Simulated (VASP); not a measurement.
# K in VASP: single point with PBE

Aim: the single point of K with PBE.

Everything below comes from runs of VASP 6.6.1. Logs are shortened: lines on timing, memory, paths and dates and some standing lists are left out, and cuts for length are marked.

## (1) The cell of the first run

The cell holds a sublattice, 2 atoms: a = 7.829 Å, b = 7.829 Å, c = 7.829 Å, α = 60.00°, β = 60.00°, γ = 60.00°.

## (2) Single point, PBE

Contents of INCAR:

```
PREC = Accurate ; ENCUT = 400
EDIFF = 1E-6 ; ISMEAR = 0
SIGMA = 0.1 ; LREAL = F
LASPH = T ; NELM = 120
ALGO = Normal ; ISIF = 2
LWAVE = F ; LCHARG = F
GGA = PE ; NBANDS = 16
GGA_COMPAT = F
```

Contents of KPOINTS:

```
regular mesh
0
Gamma
  4 4 4
```

Contents of POSCAR:

```
K
1.0
    0.0000000000      5.5357490000      5.5357490000
    5.5357490000      0.0000000000      5.5357490000
    5.5357490000      5.5357490000      0.0000000000
K
2
Direct
    0.7500000000      0.7500000000      0.7500000000
    0.2500000000      0.2500000000      0.2500000000
```

Potentials or basis: VASP PAW PBE potentials, release 64 (K_sv).

Started as:

```bash
cat potpaw_PBE.64/K_sv/POTCAR > POTCAR
mpirun -np 1 vasp_std > vasp.out
```

OUTCAR:

```text
PREC = Accurate
   ENCUT = 400
   EDIFF = 1E-6
   ISMEAR = 0
   LREAL = F
   LASPH = T
   NELM = 120
   ISIF = 2
   GGA = PE

 ion  position               nearest neighbor table
   1  0.750  0.750  0.750-
   2  0.250  0.250  0.250-

  LATTYP: Found a face centered cubic cell.
 ALAT       =    11.0714980000

  Lattice vectors:

 A1 = (   0.0000000000,   5.5357490000,   5.5357490000)
 A2 = (   5.5357490000,   0.0000000000,   5.5357490000)
 A3 = (   5.5357490000,   5.5357490000,   0.0000000000)

Analysis of symmetry for initial positions (statically):
=====================================================================
 Subroutine PRICEL returns following result:

  LATTYP: Found a simple cubic cell.
 ALAT       =     5.5357490000

  Lattice vectors:

 A1 = (  -5.5357490000,   0.0000000000,   0.0000000000)
 A2 = (   0.0000000000,   0.0000000000,   5.5357490000)
 A3 = (   0.0000000000,   5.5357490000,   0.0000000000)

   2 primitive cells build up your supercell.

 Routine SETGRP: Setting up the symmetry group for a
 face centered cubic supercell.

 Subroutine GETGRP returns: Found 48 space group operations
 (whereof 48 operations were pure point group operations)
 out of a pool of 48 trial point group operations.

The static configuration has the point symmetry O_h .

Analysis of symmetry for dynamics (positions and initial velocities):
=====================================================================
 Subroutine PRICEL returns following result:

  LATTYP: Found a simple cubic cell.
 ALAT       =     5.5357490000

  Lattice vectors:

 A1 = (  -5.5357490000,   0.0000000000,   0.0000000000)
 A2 = (   0.0000000000,   0.0000000000,   5.5357490000)
 A3 = (   0.0000000000,   5.5357490000,   0.0000000000)

   2 primitive cells build up your supercell.

 Routine SETGRP: Setting up the symmetry group for a
 face centered cubic supercell.

 Subroutine GETGRP returns: Found 48 space group operations
 (whereof 48 operations were pure point group operations)
 out of a pool of 48 trial point group operations.

The dynamic configuration has the point symmetry O_h .

[... 71 lines left out ...]
   ISTART =      0    job   : 0-new  1-cont  2-samecut
   ICHARG =      2    charge: 1-file 2-atom 10-const
   ISPIN  =      1    spin polarized calculation?
   LNONCOLLINEAR =      F non collinear calculations
   LSORBIT =      F    spin-orbit coupling
   LASPH  =      T    aspherical Exc in radial PAW
   ENCUT  =  400.0 eV  29.40 Ry    5.42 a.u.  12.77 12.77 12.77*2*pi/ulx,y,z
   NELM   =    120;   NELMIN=  2; NELMDL= -5     # of ELM steps
   EDIFF  = 0.1E-05   stopping-criterion for ELM
   LREAL  =      F    real-space projection
   EDIFFG = 0.1E-04   stopping-criterion for IOM
   NSW    =      0    number of steps for IOM
   IBRION =     -1    ionic relax: 0-MD 1-quasi-New 2-CG
   NFREE  =      0    steps in history (QN), initial steepest desc. (CG)
   ISIF   =      2    stress and relaxation
   ISYM   =      2    0-nonsym 1-usesym 2-fastsym
   POTIM  = 0.5000    time-step for ionic-motion
   TEBEG  =    0.0;   TEEND  =   0.0 temperature during run
   PSTRESS=    0.0 pullay stress
   NELECT =      18.0000    total number of electrons
   NUPDOWN=      -1.0000    fix difference up-down
   EMIN   =  10.00;   EMAX   =-10.00  energy-range for DOS
   EFERMI =   0.00;   METHOD = LEGACY
   ISMEAR =     0;   SIGMA  =   0.10  broadening in eV -4-tet -1-fermi 0-gaus
   EFERMI_NEDOS =   21; number of points for ismear=-14 and -15
   IALGO  =     38    algorithm
   IMIX   =      4    mixing-type and parameters
     AMIX     =   0.40;   BMIX     =  1.00
     AMIX_MAG =   1.60;   BMIX_MAG =  1.00
  volume/ion in A,a.u.               =     169.64      1144.79
  Fermi-wavevector in a.u.,A,eV,Ry     =   0.615148  1.162460  5.148533  0.378406
  Thomas-Fermi vector in A             =   1.672413
   LORBIT       =      0    0 simple, 1 ext, 2 COOP (PROOUT), +10 PAW based schemes
   GGA     = PE    functional components
   LHFCALC =     F    Hartree Fock is set to
   AEXX    =    0.0000 exact exchange contribution
   IVDW    =     0    specifies the selected vdW correction
   LEPSILON=     F    determine dielectric tensor
   LRPA    =     F    only Hartree local field effects (RPA)
 non-spin polarized calculation
 Gauss-broadening in eV      SIGMA  =   0.10
  energy-cutoff  :      400.00
  volume of cell :      339.28
 maximum number of plane-waves:      6183
 NGX is ok and might be reduce to    54
   NGX = 25   NGY = 25   NGZ = 25

 number of electron      17.9999996 magnetization

 Free energy of the ion-electron system (eV)
  ---------------------------------------------------
  ext. energy  EPLUGINS =         0.00000000
  ---------------------------------------------------
  free energy    TOTEN  =        -1.40597100 eV

  energy without entropy =       -1.39870006  energy(sigma->0) =       -1.40233553

 E-fermi :  -1.2050     XC(G=0):  -3.9554

 val. band max:       -1.4717416631   @ k =   0.5000   0.5000   0.0000
 cond. band min:      -1.1326748156   @ k =  -0.2500   0.5000   0.2500
 fundamental gap:      0.3390668475
 Fermi energy:        -1.2049680824

 k-point     1 :       0.0000    0.0000    0.0000
  band No.  band energies     occupation
      1     -34.1147      2.00000
      2     -34.1144      2.00000
      3     -17.5797      2.00000
      4     -17.5797      2.00000
      5     -17.5797      2.00000
      6     -17.5757      2.00000
[... 129 lines left out ...]
      3     -17.5804      2.00000
      4     -17.5804      2.00000
      5     -17.5777      2.00000
      6     -17.5777      2.00000
[... 8 lines left out ...]
     15       1.3218      0.00000
     16       1.3218      0.00000

------------------------ aborting loop because EDIFF is reached ----------------------------------------

  FORCE on cell =-STRESS in cart. coord.  units (eV):
  Direction    XX          YY          ZZ          XY          YZ          ZX
  --------------------------------------------------------------------------------------
  -------------------------------------------------------------------------------------
  Total       -1.0735410     -1.0735410     -1.0735410      0.0000000      0.0000000     -0.0000000
  in kB       -5.0695573     -5.0695573     -5.0695573      0.0000000      0.0000000     -0.0000000
  external PRESSURE =      -5.0695573 kB  Pullay stress =       0.0000000 kB

 VOLUME and BASIS-vectors are now :
 -----------------------------------------------------------------------------
  energy-cutoff  :      400.00
  volume of cell :      339.28
      direct lattice vectors                 reciprocal lattice vectors
     0.000000000  5.535749000  5.535749000    -0.090322014  0.090322014  0.090322014
     5.535749000  0.000000000  5.535749000     0.090322014 -0.090322014  0.090322014
     5.535749000  5.535749000  0.000000000     0.090322014  0.090322014 -0.090322014

 POSITION                                       TOTAL-FORCE (eV/Angst)
 -----------------------------------------------------------------------------------
      8.30362      8.30362      8.30362         0.000000      0.000000     -0.000000
      2.76787      2.76787      2.76787        -0.000000     -0.000000      0.000000
 -----------------------------------------------------------------------------------
    total drift:                                0.000000      0.000000      0.000000

  FREE ENERGIE OF THE ION-ELECTRON SYSTEM (eV)
  ---------------------------------------------------
  free  energy   TOTEN  =        -1.4059709994 eV

  energy  without entropy=       -1.3987000607  energy(sigma->0) =       -1.40233553
```

Run time: 38 s. Hardware: 1 thread of Intel Xeon Platinum 8259CL at 2.50GHz (Skylake/Cascade Lake), shared host; peak memory 0.36 GiB.

Results:

* Free energy: -1.4060 eV
* Pressure: -0.5 GPa
* Band gap on the k mesh: zero (band 9 reaches -1.13 eV, above the bottom of band 10 at -1.56 eV)

Levels at points of the mesh, in eV from the Fermi level:
```
           k point  band 5  band 6  band 7  band 8  band 9  band 10  band 11  band 12  band 13  band 14
(0.00, 0.00, 0.00)  -16.37  -16.37  -16.37  -16.37   -1.31     2.06     2.06     2.06     2.21     2.21
(0.50, 0.00, 0.00)  -16.37  -16.37  -16.37  -16.37   -0.35    -0.35     1.87     1.87     1.87     1.87
(0.50, 0.50, 0.00)  -16.38  -16.37  -16.37  -16.37   -0.27     0.24     0.88     1.22     1.22     1.36
```
